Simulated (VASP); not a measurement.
Wanted: the native input for a VASP 6.6.1 run.

* Task: single point
* Functional: PBE
* Dispersion: D3(BJ)
* Potentials or basis: VASP PAW PBE potentials, release 64 (W_sv, Se)
* Cutoff: 520 eV
* k mesh: 12 × 12 × 2
* Occupations: gaussian, width 0.05 eV
* Spin: no spin polarisation
* Dipole correction: no
* Further INCAR settings: ALGO = Normal; EDIFF = 1e-06; NBANDS = 35

The structure of WSe2 lies in POSCAR:

```
WSe2
1.0
    3.2790275604      0.0000000000      0.0000000000
   -1.6395137802      2.8397211670      0.0000000000
    0.0000000000      0.0000000000     12.9804405164
W Se
2 4
Direct
    0.3333333333      0.6666666667      0.2500000000
    0.6666666667      0.3333333333      0.7500000000
    0.3333333333      0.6666666667      0.6182912225
    0.6666666667      0.3333333333      0.1182912225
    0.3333333333      0.6666666667      0.8817087775
    0.6666666667      0.3333333333      0.3817087775
```

This cell differs from its parent crystal: strain +0.000 along x and y, +0.015 along z.

The input as run:

INCAR

```
  PREC = Accurate
  ENCUT = 520
  EDIFF = 1E-6
  ISMEAR = 0
  SIGMA = 0.05
  LREAL = False
  LASPH = True
  NELM = 60
  ALGO = Normal
  ISIF = 2
  LWAVE = False
  LCHARG = False
  GGA = PE
  IVDW = 12
  NBANDS = 35
```

KPOINTS

```
regular mesh
0
Gamma
  12 12 2
```

Potentials or basis: VASP PAW PBE potentials, release 64 (W_sv, Se).

Launch:

```sh
$ cat potpaw_PBE.64/W_sv/POTCAR potpaw_PBE.64/Se/POTCAR > POTCAR
$ mpirun -np 1 vasp_std > vasp.out
```

Results of the run:

The pressure is -2.0 GPa and the largest force is 0.354 eV/Å. The band gap on the k mesh is 0.94 eV (least direct gap 1.62 eV). The dispersion energy per atom is -0.468 eV.

Caveat: the cell differs from its parent crystal (strain +0.000 along x and y, +0.015 along z); spin-orbit coupling is left out, which moves the levels of the heavy elements.

It took 2.1 min on 1 thread of Intel(R) Xeon(R) Platinum 8259CL CPU @ 2.50GHz (Skylake/Cascade Lake), with other jobs on the host, peak memory 0.31 GiB.
